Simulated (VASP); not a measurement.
Here is a VASP 6.6.1 calculation.

POSCAR

```
LiTlSe2
1.0
    4.1099971272      0.0000000000      0.0000000000
    0.0000000000      4.1099971272      0.0000000000
    0.0000000000      0.0000000000      6.2708670684
Li Se Tl
1 2 1
Direct
    0.0000000000      0.0000000000      0.0000000000
    0.0000000000      0.5000000000      0.2321512576
    0.5000000000      0.0000000000      0.7678487424
    0.5000000000      0.5000000000      0.5000000000
```

Contents of INCAR.step1:

```
SYSTEM = LiTlSe2
PREC = Accurate
ENCUT = 520
EDIFF = 1E-5
ISMEAR = 0
SIGMA = 0.01
LREAL = .False.
LASPH = .True.
NELM = 100
ALGO = Normal
ISIF = 2
LWAVE = .True.
LCHARG = .False.
NBANDS = 22
GGA = PE
```

INCAR.step2

```
SYSTEM = LiTlSe2
PREC = Accurate
ENCUT = 520
EDIFF = 1E-7
ISMEAR = 0
SIGMA = 0.01
LREAL = .False.
LASPH = .True.
NELM = 100
ALGO = Normal
ISIF = 2
LWAVE = .False.
LCHARG = .False.
GGA = PE
LHFCALC = .True.
HFSCREEN = 0.2079
PRECFOCK = Normal
NBANDS = 22
ISTART = 1
```

KPOINTS

```
regular mesh
0
Gamma
  4 4 4
  0 0 0
```

Potentials or basis: VASP PAW PBE potentials, release 64 (Li_sv, Se, Tl_d).

Launch:

```sh
$ cat potpaw_PBE.64/Li_sv/POTCAR potpaw_PBE.64/Se/POTCAR potpaw_PBE.64/Tl_d/POTCAR > POTCAR
$ cp INCAR.step1 INCAR
$ mpirun -np 1 vasp_std > vasp.out
$ cp INCAR.step2 INCAR
$ mpirun -np 1 vasp_std > vasp.out
```

Task: Predict the band gap on the k mesh.

Result: 1.27 eV.

Task: What does it give for the largest force?

Result: 0.135 eV/Å.

Forces on the atoms (eV/Å):
```
Li   0.000  0.000  0.000
Se   0.000  0.000  0.135
Se   0.000  0.000 -0.135
Tl   0.000  0.000  0.000
```

Caveat: the cell differs from its parent crystal (epitaxial xy strain -3.6%); the PAW data sets were made with another functional, which shifts forces and pressure a little; spin-orbit coupling is left out, which moves the levels of the heavy elements. A k mesh can miss the band edges.

Cost: the HSE06 single point behind this (4 atoms in its input) needed 79 min on one MPI rank of Intel Xeon Platinum 8259CL (Skylake/Cascade Lake). The host was shared, so the time is rough.
